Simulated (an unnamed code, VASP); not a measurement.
**Ni: VASP beside the unnamed code**

File INCAR:

```
ALGO = Normal
EDIFF = 1E-6
ENCUT = 520
GGA = RE
ISIF = 2
ISMEAR = -1
ISPIN = 2
LASPH = T
LCHARG = F
LMAXMIX = 4
LORBIT = 11
LREAL = F
LWAVE = F
MAGMOM = 0.7 0.7
NBANDS = 21
NELM = 150
PREC = Accurate
SIGMA = 0.05
```

KPOINTS

```
k-points
0
Gamma
  16 16 9
```

File POSCAR:

```
Ni
1.0
    2.4727054410      0.0000000000      0.0000000000
   -1.2363527205      2.1414257280      0.0000000000
    0.0000000000      0.0000000000      4.0495211584
Ni
2
Direct
    0.3333333333      0.6666666667      0.2500000000
    0.6666666667      0.3333333333      0.7500000000
```

Input for the unnamed code:

```yaml
crystal:
  lattice:
    - [2.472705441, 0.0, 0.0]
    - [-1.2363527205, 2.141425728, 0.0]
    - [0.0, 0.0, 4.0495211584]
  atoms:
    - { symbol: Ni, position: [0.3333333333, 0.6666666667, 0.25], spin: 0.7 }
    - { symbol: Ni, position: [0.6666666667, 0.3333333333, 0.75], spin: 0.7 }
hamiltonian:
  xc: revpbe
  pseudopotentials:
    kind: paw
    paw:
      Ni: "pseudopotentials/Ni.paw"
basis:
  ecutwfc: 420
  fft_grid_basis: typed
kpoints:
  mp_grid: { grid: [16, 16, 9], shift: [0, 0, 0] }
magnetization:
  spin_polarized: true
scf:
  occupations: { method: fermi_dirac, width: 0.05 }
  lower_state_search: "off"
output:
  stress: true
  write_density: true
  write_potential: true
  elf: true
  volumetric_format: npy
```

Alike in both runs: task single point; functional revPBE; k mesh 16 × 16 × 9; occupations fermi-dirac, width 0.05 eV; collinear spin.

|  | VASP | unnamed code |
| --- | --- | --- |
| version | VASP 6.6.1 | unnamed code |
| potentials or method | VASP PAW PBE potentials, release 64 (Ni) | plane waves (420 eV) with PAW, scalar-relativistic |
| plane-wave cutoff (eV) | 520 | 420 |
| valence electrons in the cell | 20 | 36 |

|  | VASP | unnamed code | unnamed code less VASP |
| --- | --- | --- | --- |
| pressure (GPa) | 7.8 | 8.0 | +0.19 |
| traceless stress, the component that is largest in VASP (GPa) | 0.64 | 0.55 | -0.091 |
| net moment per atom (μB) | 0.61 | 0.64 | +0.027 |
| size of the moment on the site where the two differ most (μB) | 0.62 | 0.68 | +0.055 |

VASP's potentials were made for PBE, not for revPBE. Site moments also hang on the region over which each program counts them. VASP's potentials hold 20 valence electrons a cell and the unnamed code's 36, so a difference there can come from the potentials and not from the codes.
